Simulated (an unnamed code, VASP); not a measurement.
## Two plane-wave programs on CdTe

The input INCAR:

```
PREC = Accurate ; ENCUT = 500
EDIFF = 1E-7 ; ISMEAR = 0
SIGMA = 0.02 ; LREAL = F
LASPH = T ; NELM = 120
ALGO = Normal ; ISIF = 3
LWAVE = F ; LCHARG = F
IBRION = 2 ; NSW = 100
EDIFFG = -0.002 ; GGA_COMPAT = F
NELMIN = 4
```

KPOINTS

```
Automatic mesh
0
Gamma
  8 8 8
```

POSCAR

```
CdTe
1.0
    0.0000000000      3.2405000000      3.2405000000
    3.2405000000      0.0000000000      3.2405000000
    3.2405000000      3.2405000000      0.0000000000
Cd Te
1 1
Direct
    0.0000000000      0.0000000000      0.0000000000
    0.2500000000      0.2500000000      0.2500000000
```

Input for the unnamed code:

```yaml
crystal:
  lattice:
    - [0.0, 3.2405, 3.2405]
    - [3.2405, 0.0, 3.2405]
    - [3.2405, 3.2405, 0.0]
  atoms:
    - { symbol: Cd, position: [0.0, 0.0, 0.0] }
    - { symbol: Te, position: [0.25, 0.25, 0.25] }
basis:
  ecutwfc: 420
kpoints:
  mp_grid: { grid: [8, 8, 8] }
hamiltonian:
  xc: lda
  pseudopotentials: { kind: paw, paw: { folder: soft_1 } }
scf:
  occupations: { method: gaussian, width: 0.02 }
output:
  forces: true
  stress: true
  eigenvalues: true
  write_density: true
  write_potential: true
  elf: true
  volumetric_format: npy
relax:
  adjacent_minimum: "off"
  f_tol: 0.002
  max_steps: 80
  cell: { stress_tol: 0.02 }
```

Alike in both runs: task relaxation of cell and atoms; functional LDA; k mesh 8 × 8 × 8; occupations gaussian, width 0.02 eV; no spin polarisation.

|  | VASP | unnamed code |
| --- | --- | --- |
| version | VASP 6.6.1 | unnamed code |
| potentials or method | VASP PAW LDA potentials, release 64 (Cd, Te) | scalar-relativistic, plane waves, PAW |
| plane-wave cutoff (eV) | 500 | 420 |
| valence electrons in the cell | 18 | 36 |

```tsv
	VASP	unnamed code	unnamed code less VASP
gap on the k mesh at the Fermi level, each at its own relaxed structure (eV)	0.64	0.61	-0.025
relaxed volume (Å³/atom)	33.10	32.91	-0.187
relaxed length of the cell vector where the two differ most in proportion (Å)	4.541	4.532	-0.0085
```

The unnamed code warns that its potentials were made for another functional, while VASP's fit it. LDA's correlation is that of Perdew and Zunger in VASP and of Perdew and Wang (1992) in the unnamed code. VASP's potentials hold 18 valence electrons a cell and the unnamed code's 36, so a difference there can come from the potentials and not from the codes.

Spin-orbit coupling is off throughout.

Run times:

- unnamed code: 10 s of wall time on 4 threads of an Intel Xeon Platinum 8259CL (Skylake/Cascade Lake), started by `dft run input.yaml --threads 4 --pin off --max-ram 10240MiB --backend cpu --events-out ev --progress --plain --runs-dir out`.

Each run was timed once on a shared host, so it is rough. The unnamed code's time covers its whole relaxation, of 5 steps. The unnamed code was a development build.
